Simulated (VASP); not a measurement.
Here is a VASP 6.6.1 calculation.

Contents of INCAR:

```
SYSTEM = Hf7SiO15
PREC = Accurate
ENCUT = 520
EDIFF = 1E-6
ISMEAR = -1
SIGMA = 0.01
LREAL = .False.
LASPH = .True.
NELM = 120
ALGO = Normal
ISIF = 2
LWAVE = .False.
LCHARG = .False.
GGA = PE
NBANDS = 99
GGA_COMPAT = .False.
```

The input KPOINTS:

```
Automatic mesh
0
Gamma
  1 1 1
  0.25 0.25 0.25
```

The input POSCAR:

```
Hf7SiO15
1.0
   -3.6047748000      3.6047748000      5.2647067900
    3.6047748000     -3.6047748000      5.2647067900
    3.6047748000      3.6047748000     -5.2647067900
Hf Si O
7 1 15
Direct
    0.0015315228      0.0091279624      0.5098444693
   -0.0025088005      0.5077209206      0.0018941236
    0.4893903939     -0.0328873179     -0.0169967168
   -0.0219165264     -0.0214869863     -0.0100902419
    0.0280855138      0.5093801013      0.5067391412
    0.5036871849      0.0320833605      0.5009857438
    0.4880860658      0.5070538245      0.0319921972
    0.5070759946      0.4971363506      0.4769954252
    0.1204004590      0.3411471311      0.7656935192
    0.0722358806      0.8737940453      0.2476358357
    0.6083189985      0.7921604537      0.7308281724
    0.4362386895      0.1541439441      0.7883417478
    0.3603218096      0.6866099587      0.2375178436
    0.8573844108      0.1640032767      0.2317528874
    0.9489737622      0.6473354121      0.7736221996
    0.2125475989      0.4391690474      0.3228598547
    0.1374401479      0.8717294161      0.7017849530
    0.6228490989      0.3944591177      0.6725985730
    0.6648179063      0.9082364990      0.2867236733
    0.3259674142      0.0522524219      0.1850308423
    0.3629400539      0.6280133861      0.8100772819
    0.8569412195      0.1369024781      0.7960327646
    0.8326375336      0.5524680942      0.2014555277
```

Potentials or basis: VASP PAW PBE potentials, release 64 (Hf_pv, Si, O).

The run is started by

```bash
$ cat potpaw_PBE.64/Hf_pv/POTCAR potpaw_PBE.64/Si/POTCAR potpaw_PBE.64/O/POTCAR > POTCAR
$ mpirun -np 1 vasp_std > vasp.out
```

Question: What does it give for the largest force?

Answer: 0.176 eV/Å.

Question: What does it give for the pressure?

Answer: -7.4 GPa.

Forces on the atoms (eV/Å):
```
Hf  -0.006  0.001 -0.003
Hf  -0.018 -0.001  0.056
Hf  -0.107 -0.001 -0.140
Hf  -0.053  0.053 -0.074
Hf   0.060  0.065  0.099
Hf  -0.069 -0.036  0.064
Hf   0.033 -0.144  0.032
Si  -0.018 -0.005  0.020
O    0.008  0.038 -0.030
O    0.004 -0.044 -0.015
O    0.134  0.058  0.054
O    0.009 -0.014  0.035
O   -0.016 -0.012  0.051
O    0.007  0.007  0.026
O    0.012  0.008  0.049
O    0.053 -0.113 -0.079
O   -0.041  0.012  0.023
O   -0.061  0.125 -0.069
O    0.027  0.001  0.024
O   -0.021  0.018 -0.045
O    0.058 -0.017 -0.027
O    0.005 -0.006 -0.023
O    0.001  0.007 -0.026
```

Caveat: the k points lie up to 1.06 Å⁻¹ apart, too coarse for converged energies, forces and pressures.

Time and hardware: the PBE single point behind this (23 atoms in its input) needed 64 s of wall time on one MPI rank of Intel Xeon 8481C. The host was shared, so the time is rough.
